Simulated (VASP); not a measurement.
Rb2Ag3:

```
Rb Ag
1.0
     5.08227    0.00000    0.00000
    -2.54114    4.40138    0.00000
     0.00000    0.00000    7.08813
Rb Ag
2 3
Direct
  0.00000 0.00000 0.74592
  0.00000 0.00000 0.25408
  0.62549 0.00000 0.50000
  0.00000 0.62549 0.50000
  0.37451 0.37451 0.50000
```

The cell was generated, and may not be a known phase.

- Program: VASP 6.6.1
- Task: relaxation of cell and atoms
- Functional: PBE
- Potentials or basis: VASP PAW PBE potentials, release 64 (Rb_sv, Ag)
- Cutoff: 600 eV
- k mesh: 6 × 6 × 4
- Occupations: gaussian, width 0.1 eV
- Spin: no spin polarisation

At the start: pressure 14.7 GPa; volume 31.71 Å³/atom.

Problem. Where does the relaxation end?

Solution. Over 33 steps the energy falls by 963.9 meV/atom and the volume is 50.38 Å³/atom (+58.9 %); space group P-62m (No. 189, to 0.1 Å) before, P6/mmm (No. 191, to 0.1 Å).

The path:
```csv
step,energy change (eV),largest force (eV/Å),pressure (GPa),volume (Å³)
1,0.0000,5.4578,14.75,158.55
2,-4.1388,0.6466,-1.06,234.90
3,-4.1392,0.6611,-0.96,232.78
4,-4.3973,0.4895,-0.47,225.62
5,-4.5554,0.0545,1.28,213.45
6,-4.5617,0.1485,0.86,215.62
7,-4.5618,0.1259,0.96,215.09
8,-4.6135,0.1246,0.49,223.45
9,-4.6363,0.2172,0.05,233.27
10,-4.6368,0.2283,0.00,234.69
11,-4.6464,0.2137,-0.01,235.84
12,-4.6726,0.1607,-0.06,239.31
13,-4.7130,0.1654,-0.13,246.35
14,-4.7523,0.2101,-0.24,260.83
15,-4.7660,0.1748,0.01,259.10
16,-4.7699,0.1468,0.39,256.56
17,-4.7708,0.1390,0.28,257.28
18,-4.7838,0.1130,0.21,260.01
19,-4.7991,0.0825,-0.04,268.32
20,-4.7994,0.0904,0.00,267.18
21,-4.8013,0.0822,-0.03,266.77
22,-4.8058,0.0533,-0.12,265.53
23,-4.8090,0.0531,-0.29,263.03
24,-4.8098,0.0533,-0.29,262.49
25,-4.8118,0.0536,-0.25,260.87
26,-4.8148,0.0537,-0.18,257.66
27,-4.8164,0.0533,-0.01,251.29
28,-4.8166,0.0535,-0.06,252.90
29,-4.8170,0.0522,-0.05,252.78
30,-4.8180,0.0491,-0.01,252.43
31,-4.8191,0.0424,0.06,251.74
32,-4.8191,0.0392,0.10,251.43
33,-4.8197,0.0363,0.06,251.90
```

Final structure:
```yaml
crystal:
  lattice:
    - [5.50790, 0.00000, 0.00000]
    - [-2.75395, 4.76998, 0.00000]
    - [0.00000, 0.00000, 9.58776]
  atoms:
    - { symbol: Rb, position: [0.00000, 0.00000, 0.74741] }
    - { symbol: Rb, position: [0.00000, 0.00000, 0.25259] }
    - { symbol: Ag, position: [0.50720, 0.00000, 0.50000] }
    - { symbol: Ag, position: [0.00000, 0.50720, 0.50000] }
    - { symbol: Ag, position: [0.49280, 0.49280, 0.50000] }
```

Caveat: the volume moved by over 15 % at a fixed basis, so the end points are rough.
